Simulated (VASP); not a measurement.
Write the native input for VASP 6.6.1 that does the following.

* Task: single point
* Functional: LDA
* Potentials or basis: VASP PAW LDA potentials, release 64 (Si)
* Cutoff: 520 eV
* k mesh: 2 × 2 × 2
* Occupations: gaussian, width 0.05 eV
* Spin: no spin polarisation
* Dipole correction: no
* Further INCAR settings: LREAL = Auto; ALGO = Normal; EDIFF = 1e-07; NBANDS = 48

The structure of Si (a cell with a defect) lies in POSCAR:

```
Si
1.0
    0.0000000000      5.4300000000      5.4300000000
    5.4300000000      0.0000000000      5.4300000000
    5.4300000000      5.4300000000      0.0000000000
Si
17
Direct
   -0.0072719153      0.0216752302     -0.0071065378
    0.1207087477      0.1370107735      0.1208866483
    0.0153197974      0.0006087477      0.4921332413
    0.1207125230      0.1370123389      0.6215839779
   -0.0008228361      0.5093950276     -0.0006390424
    0.1168874770      0.6491546961      0.1170815838
   -0.0008264273      0.5093969613      0.4922726519
    0.1623020258      0.6264314917      0.6057298343
    0.4919564457      0.0006131676      0.0154975138
    0.6214193370      0.1370082873      0.1208858195
    0.4919598527      0.0006104972      0.4921314917
    0.6480167587      0.0557972376      0.6481918969
    0.4920782689      0.5093915285     -0.0006346225
    0.6055387661      0.6264411602      0.1625037753
    0.5207814917      0.4374686004      0.5209794659
    0.6055496317      0.6264365562      0.6057203499
    0.7856663904      0.6427717311      0.7858916206
```

These files were run (other wordings do the same):

INCAR

```
SYSTEM = Si
PREC = Accurate
ENCUT = 520
EDIFF = 1E-7
ISMEAR = 0
SIGMA = 0.05
LREAL = Auto
LASPH = .TRUE.
NELM = 60
ALGO = Normal
ISIF = 2
LWAVE = .FALSE.
LCHARG = .FALSE.
NBANDS = 48
```

KPOINTS

```
Automatic mesh
0
G
  2 2 2
  0 0 0
```

Potentials or basis: VASP PAW LDA potentials, release 64 (Si).

Command:

```bash
$ cat potpaw_LDA.64/Si/POTCAR > POTCAR
$ mpirun -np 1 vasp_std > vasp.out
```

Results of the run:

```yaml
Pressure: 0.9 GPa
Largest_force: 0.040 eV/Å
Band_gap_on_the_k_mesh: zero (bands 34 and 35 overlap by 0.09 eV)
```

Caveat: the k points lie up to 0.50 Å⁻¹ apart.

Wall time 110 s on 1 thread of Intel(R) Xeon(R) 6975P-C (Granite Rapids), on a shared host, peak memory 0.37 GiB.
